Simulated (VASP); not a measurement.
# WS2 (P6_3/mmc) in VASP: relaxation of cell and atoms with PBE+D3(BJ)

Aim: the relaxation of cell and atoms of WS2 with PBE+D3(BJ).

Program: VASP 6.6.1. These are calculated values, not measurements. Logs are shortened: lines on timing, memory, paths and dates and some standing lists are left out, and cuts for length are marked.

## Step 1: The cell of the first run

The structure is hexagonal, space group P6_3/mmc (No. 194). Conventional cell: a = 3.601 Å, b = 3.601 Å, c = 12.868 Å, α = 90.00°, β = 90.00°, γ = 120.00°. Within 3.7 Å of W (site symmetry -6m2) lie 6 S at 2.72 Å and 6 W at 3.60 Å. S (site symmetry 3m) has 3 W at 2.72 Å and 10 S at 3.52 to 3.60 Å within 3.7 Å.

## Step 2: Relaxation of cell and atoms, PBE+D3(BJ)

Contents of INCAR:

```
PREC = Accurate
ENCUT = 600
EDIFF = 1E-6
ISMEAR = -1
SIGMA = 0.02
LREAL = False
LASPH = True
NELM = 80
ALGO = Normal
ISIF = 3
LWAVE = False
LCHARG = False
GGA = PE
IVDW = 12
IBRION = 2
NSW = 80
EDIFFG = -0.005
```

Contents of KPOINTS:

```
Automatic mesh
0
Gamma
  12 12 2
```

Contents of POSCAR:

```
WS2
1.0
    3.6013567800      0.0000000000      0.0000000000
   -1.8006783900      3.1188664596      0.0000000000
    0.0000000000      0.0000000000     12.8675707200
W S
2 4
Direct
    0.3333333333      0.6666666667      0.2500000000
    0.6666666667      0.3333333333      0.7500000000
    0.6666666667      0.3333333333      0.3866336132
    0.6666666667      0.3333333333      0.1133663868
    0.3333333333      0.6666666667      0.8866336132
    0.3333333333      0.6666666667      0.6133663868
```

Potentials or basis: VASP PAW PBE potentials, release 64 (W_sv, S).

The run is started by

```sh
> cat potpaw_PBE.64/W_sv/POTCAR potpaw_PBE.64/S/POTCAR > POTCAR
> mpirun -np 1 vasp_std > vasp.out
```

OUTCAR:

```text
PREC = Accurate
   ENCUT = 600
   EDIFF = 1E-6
   ISMEAR = -1
   LREAL = False
   LASPH = True
   NELM = 80
   ISIF = 3
   GGA = PE
   IVDW = 12
   IBRION = 2
   NSW = 80
   EDIFFG = -0.005
 IVDW          = 12

 ion  position               nearest neighbor table
   1  0.333  0.667  0.250-   3 2.72   4 2.72   3 2.72   4 2.72   3 2.72   4 2.72
   2  0.667  0.333  0.750-   5 2.72   6 2.72   5 2.72   6 2.72   5 2.72   6 2.72
   3  0.667  0.333  0.387-   1 2.72   1 2.72   1 2.72
   4  0.667  0.333  0.113-   1 2.72   1 2.72   1 2.72
   5  0.333  0.667  0.887-   2 2.72   2 2.72   2 2.72
   6  0.333  0.667  0.613-   2 2.72   2 2.72   2 2.72

  LATTYP: Found a hexagonal cell.
 ALAT       =     3.6013567800
 C/A-ratio  =     3.5729786039

  Lattice vectors:

 A1 = (   3.6013567800,   0.0000000000,   0.0000000000)
 A2 = (  -1.8006783900,   3.1188664596,   0.0000000000)
 A3 = (   0.0000000000,   0.0000000000,  12.8675707200)

Analysis of symmetry for initial positions (statically):
=====================================================================
 Subroutine PRICEL returns:
 Original cell was already a primitive cell.

 Routine SETGRP: Setting up the symmetry group for a
 hexagonal supercell.

 Subroutine GETGRP returns: Found 24 space group operations
 (whereof 12 operations were pure point group operations)
 out of a pool of 24 trial point group operations.

The static configuration has the point symmetry D_3d.
 The point group associated with its full space group is D_6h.

Analysis of symmetry for dynamics (positions and initial velocities):
=====================================================================
 Subroutine PRICEL returns:
 Original cell was already a primitive cell.

 Routine SETGRP: Setting up the symmetry group for a
 hexagonal supercell.

 Subroutine GETGRP returns: Found 24 space group operations
 (whereof 12 operations were pure point group operations)
 out of a pool of 24 trial point group operations.

The dynamic configuration has the point symmetry D_3d.
 The point group associated with its full space group is D_6h.

 Subroutine INISYM returns: Found 24 space group operations
 (whereof 12 operations are pure point group operations),
 and found     1 'primitive' translations

----------------------------------------------------------------------------------------

                                     Primitive cell

  volume of cell :     144.5305

  direct lattice vectors                    reciprocal lattice vectors
     3.601356780  0.000000000  0.000000000     0.277673127  0.160314655  0.000000000
    -1.800678390  3.118866460  0.000000000     0.000000000  0.320629310  0.000000000
     0.000000000  0.000000000 12.867570720     0.000000000  0.000000000  0.077714747

  length of vectors
     3.601356780  3.601356780 12.867570720     0.320629310  0.320629310  0.077714747

  position of ions in fractional coordinates (direct lattice)
     0.333333333  0.666666667  0.250000000
     0.666666667  0.333333333  0.750000000
     0.666666667  0.333333333  0.386633613
     0.666666667  0.333333333  0.113366387
     0.333333333  0.666666667  0.886633613
     0.333333333  0.666666667  0.613366387

  ion indices of the primitive-cell ions
   primitive index   ion index
                 1           1
                 2           2
                 3           3
                 4           4
                 5           5
                 6           6

----------------------------------------------------------------------------------------

 KPOINTS: Automatic mesh

Automatic generation of k-mesh.
 Grid dimensions read from file:
 generate k-points for:   12   12    2

 Generating k-lattice:

  Cartesian coordinates                     Fractional coordinates (reciprocal lattice)
     0.023139427  0.013359555  0.000000000     0.083333333  0.000000000  0.000000000
     0.000000000  0.026719109  0.000000000     0.000000000  0.083333333  0.000000000
     0.000000000  0.000000000  0.038857373     0.000000000  0.000000000  0.500000000

  Length of vectors
     0.026719109  0.026719109  0.038857373

  Shift w.r.t. Gamma in fractional coordinates (k-lattice)
     0.000000000  0.000000000  0.000000000

 Subroutine IBZKPT returns following result:
 ===========================================

 Found     38 irreducible k-points:

 Following reciprocal coordinates:
            Coordinates               Weight
  0.000000  0.000000  0.000000      1.000000
  0.083333 -0.000000  0.000000      6.000000
  0.166667 -0.000000  0.000000      6.000000
  0.250000 -0.000000  0.000000      6.000000
  0.333333 -0.000000  0.000000      6.000000
  0.416667  0.000000  0.000000      6.000000
[... 16 lines left out ...]
  0.250000 -0.000000  0.500000      6.000000
  0.333333 -0.000000  0.500000      6.000000
 [... further k-points ...]
   k-points           NKPTS =     38   k-points in BZ     NKDIM =     38   number of bands    NBANDS=     31
   number of dos      NEDOS =    301   number of ions     NIONS =      6
   total plane-waves  NPLWV =  97200
   dimension x,y,z NGX =    30 NGY =   30 NGZ =  108
   dimension x,y,z NGXF=    60 NGYF=   60 NGZF=  216
   ions per type =               2   4
   NGX,Y,Z   is equivalent  to a cutoff of  13.85, 13.85, 13.95 a.u.
   NGXF,Y,Z  is equivalent  to a cutoff of  27.70, 27.70, 27.91 a.u.
 SYSTEM =  unknown system
   PREC   = accura    normal or accurate (medium, high low for compatibility)
   ISTART =      0    job   : 0-new  1-cont  2-samecut
   ICHARG =      2    charge: 1-file 2-atom 10-const
   ISPIN  =      1    spin polarized calculation?
   LNONCOLLINEAR =      F non collinear calculations
   LSORBIT =      F    spin-orbit coupling
   LASPH  =      T    aspherical Exc in radial PAW
   ENCUT  =  600.0 eV  44.10 Ry    6.64 a.u.   7.19  7.19 25.70*2*pi/ulx,y,z
   NELM   =     80;   NELMIN=  2; NELMDL= -5     # of ELM steps
   EDIFF  = 0.1E-05   stopping-criterion for ELM
   LREAL  =      F    real-space projection
   EDIFFG = -.5E-02   stopping-criterion for IOM
   NSW    =     80    number of steps for IOM
   IBRION =      2    ionic relax: 0-MD 1-quasi-New 2-CG
   NFREE  =      1    steps in history (QN), initial steepest desc. (CG)
   ISIF   =      3    stress and relaxation
   ISYM   =      2    0-nonsym 1-usesym 2-fastsym
   POTIM  = 0.5000    time-step for ionic-motion
   TEBEG  =    0.0;   TEEND  =   0.0 temperature during run
   PSTRESS=    0.0 pullay stress
   NELECT =      52.0000    total number of electrons
   NUPDOWN=      -1.0000    fix difference up-down
   EMIN   =  10.00;   EMAX   =-10.00  energy-range for DOS
   EFERMI =   0.00;   METHOD = LEGACY
   ISMEAR =    -1;   SIGMA  =   0.02  broadening in eV -4-tet -1-fermi 0-gaus
   EFERMI_NEDOS =   21; number of points for ismear=-14 and -15
   IALGO  =     38    algorithm
   IMIX   =      4    mixing-type and parameters
     AMIX     =   0.40;   BMIX     =  1.00
     AMIX_MAG =   1.60;   BMIX_MAG =  1.00
  volume/ion in A,a.u.               =      24.09       162.56
  Fermi-wavevector in a.u.,A,eV,Ry     =   1.164366  2.200332 18.446068  1.355748
  Thomas-Fermi vector in A             =   2.300905
   LORBIT       =      0    0 simple, 1 ext, 2 COOP (PROOUT), +10 PAW based schemes
   GGA     = PE    functional components
   LHFCALC =     F    Hartree Fock is set to
   AEXX    =    0.0000 exact exchange contribution
   IVDW    =    12    specifies the selected vdW correction
   LEPSILON=     F    determine dielectric tensor
   LRPA    =     F    only Hartree local field effects (RPA)
 conjugate gradient relaxation of ions
 non-spin polarized calculation
  energy-cutoff  :      600.00
  volume of cell :      144.53
 maximum number of plane-waves:      4869
 NGX is ok and might be reduce to    30
   NGX = 15   NGY = 15   NGZ = 51

--------------------------------------- Ionic step        1  -------------------------------------------

 number of electron      52.0000000 magnetization

 Free energy of the ion-electron system (eV)
  ---------------------------------------------------
  ext. energy  EPLUGINS =         0.00000000
  ---------------------------------------------------
  free energy    TOTEN  =       -42.28259203 eV

  energy without entropy =      -42.28259203  energy(sigma->0) =      -42.28259203

 E-fermi :   4.2994     XC(G=0):  -9.6305

 val. band max:        3.9090511857   @ k =   0.0000   0.0000   0.0000
 cond. band min:       4.7142602304   @ k =   0.3333   0.3333   0.0000
 fundamental gap:      0.8052090447
 Fermi energy:         4.2994447670

 k-point     1 :       0.0000    0.0000    0.0000
  band No.  band energies     occupation
      1     -71.1412      2.00000
      2     -71.1411      2.00000
      3     -35.1583      2.00000
      4     -35.1583      2.00000
      5     -35.1583      2.00000
      6     -35.1583      2.00000
[... 805 lines left out ...]
     30       5.3063      0.00000
     31       6.1069      0.00000

 [... further k-points ...]

------------------------ aborting loop because EDIFF is reached ----------------------------------------

 Edisp (eV)   -2.10157

 E8    (eV) :    -0.8921

  FORCE on cell =-STRESS in cart. coord.  units (eV):
  Direction    XX          YY          ZZ          XY          YZ          ZX
  --------------------------------------------------------------------------------------
  -------------------------------------------------------------------------------------
  Total     -25.69464   -25.69464   -26.15765     0.00000     0.00000    -0.00000
  in kB    -284.83518  -284.83518  -289.96786     0.00000     0.00000    -0.00000
  external pressure =     -286.55 kB  Pullay stress =        0.00 kB
[... 25 lines left out ...]
  energy  without entropy=      -44.3841661136  energy(sigma->0) =      -44.38416611

--------------------------------------- Ionic step        2  -------------------------------------------

 number of electron      52.0000000 magnetization

 E-fermi :  14.2750     XC(G=0): -12.9646

 val. band max:       14.1215010459   @ k =   0.0833  -0.0000   0.5000
 cond. band min:      14.3306708389   @ k =   0.3333   0.2500   0.0000
 fundamental gap:      0.2091697929
 Fermi energy:        14.2749816756

 k-point     1 :       0.0000    0.0000    0.0000
  band No.  band energies     occupation
      1     -60.9517      2.00000
      2     -60.9517      2.00000
      3     -25.9658      2.00000
      4     -25.9636      2.00000
      5     -25.3500      2.00000
      6     -25.3500      2.00000
[... 805 lines left out ...]
     30      16.5078      0.00000
     31      17.9157      0.00000

 [... further k-points ...]

------------------------ aborting loop because EDIFF is reached ----------------------------------------

 Edisp (eV)   -3.86776

 E8    (eV) :    -1.6354

  FORCE on cell =-STRESS in cart. coord.  units (eV):
  Direction    XX          YY          ZZ          XY          YZ          ZX
  --------------------------------------------------------------------------------------
  -------------------------------------------------------------------------------------
  Total      69.85610    69.85610    86.06610     0.00000     0.00000     0.00000
  in kB    1557.81299  1557.81299  1919.30111     0.00000     0.00000     0.00000
  external pressure =     1678.31 kB  Pullay stress =        0.00 kB
[... 65 lines left out ...]
  FREE ENERGIE OF THE ION-ELECTRON SYSTEM (eV)
  ---------------------------------------------------
  free  energy   TOTEN  =       -49.5196756656 eV

  energy  without entropy=      -49.5196756567  energy(sigma->0) =      -49.51967566

[... ionic steps 4 to 14 ...]

--------------------------------------- Ionic step       15  -------------------------------------------

 number of electron      51.9999997 magnetization

------------------------ aborting loop because EDIFF is reached ----------------------------------------

 Edisp (eV)   -2.60662

 E8    (eV) :    -1.0954
[... 77 lines left out ...]
  energy  without entropy=      -49.8039047906  energy(sigma->0) =      -49.80390479

--------------------------------------- Ionic step       17  -------------------------------------------

 number of electron      51.9999997 magnetization

 Free energy of the ion-electron system (eV)
  ---------------------------------------------------
  ext. energy  EPLUGINS =         0.00000000
  ---------------------------------------------------
  free energy    TOTEN  =       -47.19502612 eV

  energy without entropy =      -47.19502612  energy(sigma->0) =      -47.19502612

 E-fermi :   8.1998     XC(G=0): -11.0739

 val. band max:        7.7218887908   @ k =   0.0000   0.0000   0.0000
 cond. band min:       8.6308945647   @ k =   0.1667   0.1667   0.0000
 fundamental gap:      0.9090057738
 Fermi energy:         8.1998220876

 k-point     1 :       0.0000    0.0000    0.0000
  band No.  band energies     occupation
      1     -66.9266      2.00000
      2     -66.9266      2.00000
      3     -31.1839      2.00000
      4     -31.1839      2.00000
      5     -31.0066      2.00000
      6     -31.0066      2.00000
[... 805 lines left out ...]
     30       9.6876      0.00000
     31      10.9558      0.00000

 [... further k-points ...]

------------------------ aborting loop because EDIFF is reached ----------------------------------------

 Edisp (eV)   -2.60896

 E8    (eV) :    -1.0964

  FORCE on cell =-STRESS in cart. coord.  units (eV):
  Direction    XX          YY          ZZ          XY          YZ          ZX
  --------------------------------------------------------------------------------------
  -------------------------------------------------------------------------------------
  Total      -0.02841    -0.02841    -0.00120     0.00000     0.00000     0.00000
  in kB      -0.43492    -0.43492    -0.01835     0.00000     0.00000     0.00000
  external pressure =       -0.30 kB  Pullay stress =        0.00 kB
[... 21 lines left out ...]
  FREE ENERGIE OF THE ION-ELECTRON SYSTEM (eV)
  ---------------------------------------------------
  free  energy   TOTEN  =       -49.8039837087 eV

  energy  without entropy=      -49.8039837087  energy(sigma->0) =      -49.80398371

 reached required accuracy - stopping structural energy minimisation
```

Wall time 25 min (1 thread of Intel Xeon 6975P-C (Granite Rapids), shared host); peak memory 0.45 GiB.

Results:

| Item | Value |
| --- | --- |
| Free energy | -49.8040 eV |
| Relaxed volume | 17.44 Å³/atom |
| Relaxed cell | a = 3.154 Å, b = 3.154 Å, c = 12.146 Å, α = 90.00°, β = 90.00°, γ = 120.00° |
| Space group after relaxing (to 0.1 Å) | P6_3/mmc (No. 194) |
| Pressure after relaxing | 0.0 GPa |
| Largest force after relaxing | 0.005 eV/Å |
| Band gap on the k mesh | 0.91 eV (least direct gap 1.83 eV) |
| Dispersion energy per atom | -0.435 eV |

Forces on the atoms (eV/Å):
```
W    0.000  0.000  0.000
W    0.000  0.000  0.000
S    0.000  0.000  0.005
S    0.000  0.000 -0.005
S    0.000  0.000  0.005
S    0.000  0.000 -0.005
```

Final structure:
```
W S
1.0
     3.15441    0.00000    0.00000
    -1.57720    2.73180    0.00000
     0.00000    0.00000   12.14615
W S
2 4
Direct
  0.33333 0.66667 0.25000
  0.66667 0.33333 0.75000
  0.66667 0.33333 0.37963
  0.66667 0.33333 0.12037
  0.33333 0.66667 0.87963
  0.33333 0.66667 0.62037
```

Levels at points of the mesh, in eV from the valence-band top:
| k point | band 24 | band 25 | band 26 | band 27 | band 28 | band 29 |
| --- | --- | --- | --- | --- | --- | --- |
| (0.00, 0.00, 0.00) | -1.42 | -1.28 | 0.00 | 2.26 | 2.26 | 2.28 |
| (0.50, 0.00, 0.00) | -1.78 | -1.78 | -1.56 | 2.29 | 2.34 | 2.55 |
| (0.00, 0.00, 0.50) | -2.24 | -0.31 | -0.31 | 2.25 | 2.25 | 2.25 |
| (0.50, 0.00, 0.50) | -1.90 | -1.65 | -1.65 | 2.31 | 2.31 | 2.74 |

Caveat: the volume moved by over 15 % at a fixed basis, so the end points are rough; spin-orbit coupling is left out, which moves the levels of the heavy elements.
